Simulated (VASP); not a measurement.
# HfF5 (P6/mmm) in VASP: further runs

The runs below take HfF5 through single point, relaxation of cell and atoms, with PBE.

All numbers are computed with VASP 6.6.1; they aren't measurements. Logs are shortened: lines on timing, memory, paths and dates and some standing lists are left out, and cuts for length are marked.

## 1. The cell of the first run

Symmetry: P6/mmm, No. 191, hexagonal system. The conventional cell has a = 4.055 Å, b = 4.055 Å, c = 4.338 Å, α = 90.00°, β = 90.00°, γ = 120.00°. Within 3.1 Å of Hf (site symmetry 6/mmm) lie 18 F at 2.34 to 2.97 Å. Within 3.1 Å of F (site symmetry -6m2) lie 3 Hf at 2.34 Å and 9 F at 2.34 to 2.46 Å. F (site symmetry mmm) has 8 F at 2.03 to 2.46 Å within 2.7 Å.

The cell was generated, and may not be a known phase.

## 2. Single point, PBE

File INCAR:

```
PREC = Accurate
ENCUT = 520
EDIFF = 1E-6
ISMEAR = 0
SIGMA = 0.1
LREAL = False
LASPH = True
NELM = 60
ALGO = Normal
ISIF = 2
LWAVE = False
LCHARG = False
GGA = PE
NBANDS = 32
```

File KPOINTS:

```
Automatic mesh
0
Gamma
  6 6 4
```

File POSCAR:

```
HfF5
1.0
    4.0553938813      0.0000000000      0.0000000000
   -2.0276969406      3.5120741236      0.0000000000
    0.0000000000      0.0000000000      4.3380009375
Hf F
1 5
Direct
    0.0000000000      0.0000000000      0.0000000000
    0.3333333333      0.6666666667      0.0000000000
    0.6666666667      0.3333333333      0.0000000000
    0.5000000000      0.0000000000      0.5000000000
    0.5000000000      0.5000000000      0.5000000000
    0.0000000000      0.5000000000      0.5000000000
```

Potentials or basis: VASP PAW PBE potentials, release 64 (Hf_pv, F).

Launch:

```
> cat potpaw_PBE.64/Hf_pv/POTCAR potpaw_PBE.64/F/POTCAR > POTCAR
> mpirun -np 1 vasp_std > vasp.out
```

OUTCAR:

```text
PREC = Accurate
   ENCUT = 520
   EDIFF = 1E-6
   ISMEAR = 0
   LREAL = False
   LASPH = True
   NELM = 60
   ISIF = 2
   GGA = PE

 ion  position               nearest neighbor table
   1  0.000  0.000  0.000-   2 2.34   3 2.34   3 2.34   2 2.34   3 2.34   2 2.34
   2  0.333  0.667  0.000-   1 2.34   1 2.34   1 2.34
   3  0.667  0.333  0.000-   1 2.34   1 2.34   1 2.34
   4  0.500  0.000  0.500-
   5  0.500  0.500  0.500-
   6  0.000  0.500  0.500-

  LATTYP: Found a hexagonal cell.
 ALAT       =     4.0553938813
 C/A-ratio  =     1.0696867097

  Lattice vectors:

 A1 = (   4.0553938813,   0.0000000000,   0.0000000000)
 A2 = (  -2.0276969406,   3.5120741236,   0.0000000000)
 A3 = (   0.0000000000,   0.0000000000,   4.3380009375)

Analysis of symmetry for initial positions (statically):
=====================================================================
 Subroutine PRICEL returns:
 Original cell was already a primitive cell.

 Routine SETGRP: Setting up the symmetry group for a
 hexagonal supercell.

 Subroutine GETGRP returns: Found 24 space group operations
 (whereof 24 operations were pure point group operations)
 out of a pool of 24 trial point group operations.

The static configuration has the point symmetry D_6h.

Analysis of symmetry for dynamics (positions and initial velocities):
=====================================================================
 Subroutine PRICEL returns:
 Original cell was already a primitive cell.

 Routine SETGRP: Setting up the symmetry group for a
 hexagonal supercell.

 Subroutine GETGRP returns: Found 24 space group operations
 (whereof 24 operations were pure point group operations)
 out of a pool of 24 trial point group operations.

The dynamic configuration has the point symmetry D_6h.

 Subroutine INISYM returns: Found 24 space group operations
 (whereof 24 operations are pure point group operations),
 and found     1 'primitive' translations

----------------------------------------------------------------------------------------

                                     Primitive cell

  volume of cell :      61.7855

  direct lattice vectors                    reciprocal lattice vectors
     4.055393881  0.000000000  0.000000000     0.246585173  0.142366016  0.000000000
    -2.027696941  3.512074124  0.000000000     0.000000000  0.284732032  0.000000000
     0.000000000  0.000000000  4.338000938     0.000000000  0.000000000  0.230520928

  length of vectors
     4.055393881  4.055393881  4.338000938     0.284732032  0.284732032  0.230520928

  position of ions in fractional coordinates (direct lattice)
     0.000000000  0.000000000  0.000000000
     0.333333333  0.666666667  0.000000000
     0.666666667  0.333333333  0.000000000
     0.500000000  0.000000000  0.500000000
     0.500000000  0.500000000  0.500000000
     0.000000000  0.500000000  0.500000000

  ion indices of the primitive-cell ions
   primitive index   ion index
                 1           1
                 2           2
                 3           3
                 4           4
                 5           5
                 6           6

----------------------------------------------------------------------------------------

 KPOINTS: Automatic mesh

Automatic generation of k-mesh.
 Grid dimensions read from file:
 generate k-points for:    6    6    4

 Generating k-lattice:

  Cartesian coordinates                     Fractional coordinates (reciprocal lattice)
     0.041097529  0.023727669  0.000000000     0.166666667  0.000000000  0.000000000
     0.000000000  0.047455339  0.000000000     0.000000000  0.166666667  0.000000000
     0.000000000  0.000000000  0.057630232     0.000000000  0.000000000  0.250000000

  Length of vectors
     0.047455339  0.047455339  0.057630232

  Shift w.r.t. Gamma in fractional coordinates (k-lattice)
     0.000000000  0.000000000  0.000000000

 Subroutine IBZKPT returns following result:
 ===========================================

 Found     21 irreducible k-points:

 Following reciprocal coordinates:
            Coordinates               Weight
  0.000000  0.000000  0.000000      1.000000
  0.166667  0.000000  0.000000      6.000000
  0.333333  0.000000  0.000000      6.000000
  0.500000  0.000000  0.000000      3.000000
  0.166667  0.166667  0.000000      6.000000
  0.333333  0.166667  0.000000     12.000000
[... 13 lines left out ...]
  0.333333  0.166667  0.500000     12.000000
  0.333333  0.333333  0.500000      2.000000
   k-points           NKPTS =     21   k-points in BZ     NKDIM =     21   number of bands    NBANDS=     32
   number of dos      NEDOS =    301   number of ions     NIONS =      6
   total plane-waves  NPLWV =  28800
   dimension x,y,z NGX =    30 NGY =   30 NGZ =   32
   dimension x,y,z NGXF=    60 NGYF=   60 NGZF=   64
   ions per type =               1   5
   NGX,Y,Z   is equivalent  to a cutoff of  12.30, 12.30, 12.26 a.u.
   NGXF,Y,Z  is equivalent  to a cutoff of  24.60, 24.60, 24.53 a.u.
 SYSTEM =  unknown system
   PREC   = accura    normal or accurate (medium, high low for compatibility)
   ISTART =      0    job   : 0-new  1-cont  2-samecut
   ICHARG =      2    charge: 1-file 2-atom 10-const
   ISPIN  =      1    spin polarized calculation?
   LNONCOLLINEAR =      F non collinear calculations
   LSORBIT =      F    spin-orbit coupling
   LASPH  =      T    aspherical Exc in radial PAW
   ENCUT  =  520.0 eV  38.22 Ry    6.18 a.u.   7.54  7.54  8.07*2*pi/ulx,y,z
   NELM   =     60;   NELMIN=  2; NELMDL= -5     # of ELM steps
   EDIFF  = 0.1E-05   stopping-criterion for ELM
   LREAL  =      F    real-space projection
   EDIFFG = 0.1E-04   stopping-criterion for IOM
   NSW    =      0    number of steps for IOM
   IBRION =     -1    ionic relax: 0-MD 1-quasi-New 2-CG
   NFREE  =      0    steps in history (QN), initial steepest desc. (CG)
   ISIF   =      2    stress and relaxation
   ISYM   =      2    0-nonsym 1-usesym 2-fastsym
   POTIM  = 0.5000    time-step for ionic-motion
   TEBEG  =    0.0;   TEEND  =   0.0 temperature during run
   PSTRESS=    0.0 pullay stress
   NELECT =      45.0000    total number of electrons
   NUPDOWN=      -1.0000    fix difference up-down
   EMIN   =  10.00;   EMAX   =-10.00  energy-range for DOS
   EFERMI =   0.00;   METHOD = LEGACY
   ISMEAR =     0;   SIGMA  =   0.10  broadening in eV -4-tet -1-fermi 0-gaus
   EFERMI_NEDOS =   21; number of points for ismear=-14 and -15
   IALGO  =     38    algorithm
   IMIX   =      4    mixing-type and parameters
     AMIX     =   0.40;   BMIX     =  1.00
     AMIX_MAG =   1.60;   BMIX_MAG =  1.00
  volume/ion in A,a.u.               =      10.30        69.49
  Fermi-wavevector in a.u.,A,eV,Ry     =   1.472935  2.783443 29.518346  2.169537
  Thomas-Fermi vector in A             =   2.587889
   LORBIT       =      0    0 simple, 1 ext, 2 COOP (PROOUT), +10 PAW based schemes
   GGA     = PE    functional components
   LHFCALC =     F    Hartree Fock is set to
   AEXX    =    0.0000 exact exchange contribution
   IVDW    =     0    specifies the selected vdW correction
   LEPSILON=     F    determine dielectric tensor
   LRPA    =     F    only Hartree local field effects (RPA)
 non-spin polarized calculation
 Gauss-broadening in eV      SIGMA  =   0.10
  energy-cutoff  :      520.00
  volume of cell :       61.79
 maximum number of plane-waves:      1684
   NGX = 15   NGY = 15   NGZ = 17

 number of electron      45.0000063 magnetization

 Free energy of the ion-electron system (eV)
  ---------------------------------------------------
  ext. energy  EPLUGINS =         0.00000000
  ---------------------------------------------------
  free energy    TOTEN  =       -28.60464959 eV

  energy without entropy =      -28.59335119  energy(sigma->0) =      -28.59900039

 E-fermi :   3.8775     XC(G=0): -11.2467

 val. band max:        3.8285258371   @ k =   0.1667   0.1667   0.2500
 cond. band min:       3.8782506350   @ k =   0.1667   0.1667   0.0000
 fundamental gap:      0.0497247979
 Fermi energy:         3.8774748334

 k-point     1 :       0.0000    0.0000    0.0000
  band No.  band energies     occupation
      1     -30.9736      2.00000
      2     -30.8337      2.00000
      3     -30.8337      2.00000
      4     -21.7342      2.00000
      5     -20.1250      2.00000
      6     -19.7208      2.00000
[... 24 lines left out ...]
     31      14.8484      0.00000
     32      17.0375      0.00000

 k-point     2 :       0.1667    0.0000    0.0000
  band No.  band energies     occupation
      1     -30.9725      2.00000
      2     -30.8614      2.00000
      3     -30.8373      2.00000
      4     -21.5828      2.00000
      5     -20.2361      2.00000
      6     -19.5973      2.00000
[... 24 lines left out ...]
     31      14.4244      0.00000
     32      15.9512      0.00000

 k-point     3 :       0.3333    0.0000    0.0000
  band No.  band energies     occupation
      1     -30.9704      2.00000
      2     -30.9155      2.00000
      3     -30.8444      2.00000
      4     -21.2281      2.00000
      5     -20.4931      2.00000
      6     -19.2681      2.00000
[... 24 lines left out ...]
     31      13.5881      0.00000
     32      14.2097      0.00000

 k-point     4 :       0.5000    0.0000    0.0000
  band No.  band energies     occupation
      1     -30.9694      2.00000
      2     -30.9419      2.00000
      3     -30.8479      2.00000
      4     -20.9336      2.00000
      5     -20.7293      2.00000
      6     -18.9808      2.00000
[... 24 lines left out ...]
     31      13.1668      0.00000
     32      13.2465      0.00000

 k-point     5 :       0.1667    0.1667    0.0000
  band No.  band energies     occupation
      1     -30.9710      2.00000
      2     -30.8963      2.00000
      3     -30.8485      2.00000
      4     -21.3323      2.00000
      5     -20.4141      2.00000
      6     -19.3682      2.00000
[... 479 lines left out ...]
     31      11.9216      0.00000
     32      15.1157      0.00000

 k-point    19 :       0.1667    0.1667    0.5000
  band No.  band energies     occupation
      1     -30.9802      2.00000
      2     -30.8947      2.00000
      3     -30.8475      2.00000
      4     -21.1723      2.00000
      5     -20.3830      2.00000
      6     -19.5988      2.00000
[... 24 lines left out ...]
     31      11.9212      0.00000
     32      15.4936      0.00000

 k-point    20 :       0.3333    0.1667    0.5000
  band No.  band energies     occupation
      1     -30.9780      2.00000
      2     -30.9243      2.00000
      3     -30.8627      2.00000
      4     -20.8788      2.00000
      5     -20.5974      2.00000
      6     -19.1852      2.00000
[... 24 lines left out ...]
     31      11.9214      0.00000
     32      15.4795      0.00000

 k-point    21 :       0.3333    0.3333    0.5000
  band No.  band energies     occupation
      1     -30.9772      2.00000
      2     -30.9010      2.00000
      3     -30.9010      2.00000
      4     -20.7213      2.00000
      5     -20.7213      2.00000
      6     -18.7479      2.00000
[... 24 lines left out ...]
     31      11.9213      0.00000
     32      16.2084      0.00000

------------------------ aborting loop because EDIFF is reached ----------------------------------------

  FORCE on cell =-STRESS in cart. coord.  units (eV):
  Direction    XX          YY          ZZ          XY          YZ          ZX
  --------------------------------------------------------------------------------------
  -------------------------------------------------------------------------------------
  Total       -0.8072928     -0.8072928     -0.1008721     -0.0000000      0.0000000      0.0000000
  in kB      -20.9341497    -20.9341497     -2.6157440     -0.0000000      0.0000000      0.0000000
  external PRESSURE =     -14.8280145 kB  Pullay stress =       0.0000000 kB

 VOLUME and BASIS-vectors are now :
 -----------------------------------------------------------------------------
  energy-cutoff  :      520.00
  volume of cell :       61.79
      direct lattice vectors                 reciprocal lattice vectors
     4.055393881  0.000000000  0.000000000     0.246585173  0.142366016  0.000000000
    -2.027696941  3.512074124  0.000000000     0.000000000  0.284732032  0.000000000
     0.000000000  0.000000000  4.338000938     0.000000000  0.000000000  0.230520928

 POSITION                                       TOTAL-FORCE (eV/Angst)
 -----------------------------------------------------------------------------------
      0.00000      0.00000      0.00000        -0.000000      0.000000      0.000000
     -0.00000      2.34138      0.00000        -0.000000     -0.000000     -0.000000
      2.02770      1.17069      0.00000         0.000000      0.000000      0.000000
      2.02770      0.00000      2.16900        -0.000000      0.000000      0.000000
      1.01385      1.75604      2.16900         0.000000      0.000000      0.000000
     -1.01385      1.75604      2.16900        -0.000000      0.000000      0.000000
 -----------------------------------------------------------------------------------
    total drift:                               -0.000000      0.000000      0.000000

  FREE ENERGIE OF THE ION-ELECTRON SYSTEM (eV)
  ---------------------------------------------------
  free  energy   TOTEN  =       -28.6046495909 eV

  energy  without entropy=      -28.5933511858  energy(sigma->0) =      -28.59900039
```

Wall time 25 s (1 thread of Intel Xeon 6975P-C (Granite Rapids), shared host); peak memory 0.19 GiB.

What came out:

```
Free energy            : -28.6046 eV
Pressure               : -1.5 GPa
Band gap on the k mesh : zero (an odd number of electrons rules out a gap without spin polarisation)
```

Caveat: the k points lie up to 0.36 Å⁻¹ apart, too coarse for converged energies and pressures of a metal; spin-orbit coupling is left out, which moves the levels of the heavy elements; an odd number of electrons without spin polarisation forces a metal; a magnetic or distorted state may lie lower.

(Part 1 of 3 ends here.)

The gap in the log of VASP goes by the Fermi energy; the results here count the filled bands.